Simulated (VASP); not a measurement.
**BiB: single point with HSE06**

BiB:

```
CELL_PARAMETERS angstrom
3.63712 0.00000 0.00000
-1.81856 3.14984 0.00000
0.00000 0.00000 6.46060
ATOMIC_POSITIONS crystal
B 0.33333 0.66667 0.00515
B 0.66667 0.33333 0.50515
Bi 0.33333 0.66667 0.36985
Bi 0.66667 0.33333 0.86985
```

This cell differs from its parent crystal: epitaxial xy strain -5.9%.

```yaml
Program: VASP 6.6.1
Task: single point
Functional: HSE06
Potentials_or_basis: VASP PAW PBE potentials, release 64 (B, Bi_d)
Cutoff: 520 eV
k_mesh: 6 × 6 × 4
Occupations: gaussian, width 0.01 eV
Spin: no spin polarisation
Dipole_correction: no
Grid_for_exact_exchange_PRECFOCK: Normal
Further_INCAR_settings: ALGO = Normal; EDIFF = 1e-06; NBANDS = 26
Share_of_exact_exchange: 0.25
Screening_parameter: 0.2079 1/Å
```

```yaml
Pressure: 9.2 GPa
Largest_force: 0.050 eV/Å
Band_gap_on_the_k_mesh: 0.75 eV (least direct gap 0.82 eV)
```

Forces on the atoms (eV/Å):
```
B    0.000  0.000 -0.050
B    0.000  0.000 -0.050
Bi   0.000  0.000  0.050
Bi   0.000  0.000  0.050
```

Stress tensor (GPa, compression positive):
```
15.05  0.00  0.00
 0.00 15.05  0.00
 0.00  0.00 -2.43
```

Levels at points of the mesh, in eV from the valence-band top:
```csv
k point,band 16,band 17,band 18,band 19,band 20,band 21
"(0.00, 0.00, 0.00)",-1.03,0.00,0.00,0.82,1.81,3.51
"(0.50, 0.00, 0.00)",-4.23,-4.18,-2.28,1.36,2.25,3.26
"(0.00, 0.00, 0.50)",-1.08,-1.08,-1.08,2.39,2.39,4.69
"(0.50, 0.00, 0.50)",-4.06,-3.40,-3.40,0.80,0.80,2.76
```

It took 89 min on 4 MPI ranks on Intel(R) Xeon(R) Platinum 8259CL CPU @ 2.50GHz (Skylake/Cascade Lake), with other jobs on the host, peak memory 0.35 GiB a rank.

Caveat: the cell differs from its parent crystal (epitaxial xy strain -5.9%); the stress differs along the axes, from -2 to 15 GPa; the structure was generated, so it needn't be the stable form of BiB; the PAW data sets were made with another functional, which shifts forces and pressure a little; spin-orbit coupling is left out, which moves the levels of the heavy elements. A k mesh can miss the band edges.
